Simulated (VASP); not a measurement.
A run of VASP 6.6.1 is set up as follows.

The input INCAR:

```
SYSTEM = Si
ALGO     = Normal         ! electronic algorithm
EDIFF    = 1E-8           ! SCF threshold, eV
ENCUT    = 400            ! plane-wave cutoff, eV
GGA_COMPAT= .FALSE.      
ISIF     = 2              ! what is computed and relaxed
ISMEAR   = -1             ! smearing method
LASPH    = .TRUE.         ! aspherical terms in the spheres
LCHARG   = .FALSE.        ! write CHGCAR
LEFG     = .TRUE.       
LREAL    = .FALSE.        ! projectors in reciprocal space
LWAVE    = .FALSE.        ! write WAVECAR
NBANDS   = 11             ! bands
NELM     = 120            ! most SCF steps
PREC     = Accurate       ! precision mode
SIGMA    = 0.08           ! smearing width, eV
```

Contents of KPOINTS:

```
k-points
0
G
  11 11 11
  0 0 0
```

Contents of POSCAR:

```
Si
1.0
    0.0000000000      2.6340059000      2.7154700000
    2.6340059000      0.0000000000      2.7154700000
    2.6340059000      2.6340059000      0.0000000000
Si
2
Direct
    0.5000000000      0.5000000000      0.5000000000
    0.7500000000      0.7500000000      0.7500000000
```

Potentials or basis: VASP PAW LDA potentials, release 64 (Si).

Launch:

```console
$ cat potpaw_LDA.64/Si/POTCAR > POTCAR
$ mpirun -np 1 vasp_std > vasp.out
```

**Question.** What does it give for the band gap on the k mesh?

**Answer.** 0.21 eV (least direct gap 2.44 eV).

**Question.** Estimate the pressure.

**Answer.** 4.8 GPa.

Stress tensor (GPa, compression positive):
```
5.78 0.00 0.00
0.00 5.78 0.00
0.00 0.00 2.74
```

Caveat: the cell differs from its parent crystal (equal xx and yy strain of -3 %); the cell stands under pressure; without QUAD_EFG the Cq values of the log hold for a quadrupole moment of 1 mb, not for the nuclei. A k mesh can miss the band edges.

Time and hardware: the VASP run behind this (2 atoms in its input) took 46 s of wall time on one MPI rank of Intel Xeon 8481C. The host was shared with other jobs.
